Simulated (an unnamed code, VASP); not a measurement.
# SnSeS: VASP beside the unnamed code

```
Sn S Se
1.0
     3.25539    0.00000    0.00000
    -1.62769    2.81925    0.00000
     0.00000    0.00000   32.00000
Sn S Se
1 1 1
Direct
  0.00000 0.00000 0.50000
  0.33333 0.66667 0.54775
  0.33333 0.66667 0.45225
```

Alike in both runs: task single point; functional PBE; dispersion D3(BJ); k mesh 6 × 6 × 1; occupations gaussian, width 0.1 eV; no spin polarisation.

|  | VASP | unnamed code |
| --- | --- | --- |
| version | VASP 6.6.1 | unnamed code |
| potentials or method | VASP PAW PBE potentials, release 64 (Sn_d, S, Se), cutoff 400 eV | scalar-relativistic, plane waves, PAW |
| valence electrons in the cell | 26 | 36 |

```csv
,VASP,unnamed code,unnamed code less VASP
gap on the k mesh at the Fermi level (eV),0.20,0.20,+0.005
least direct gap on the mesh (eV),1.36,1.36,+0.007
rms of the force components (eV/Å),2.449,2.428,-0.0210
```

Atom by atom the forces differ by 0.031 eV/Å (rms over components). VASP's potentials hold 26 valence electrons a cell and the unnamed code's 36, so a difference there can come from the potentials and not from the codes.
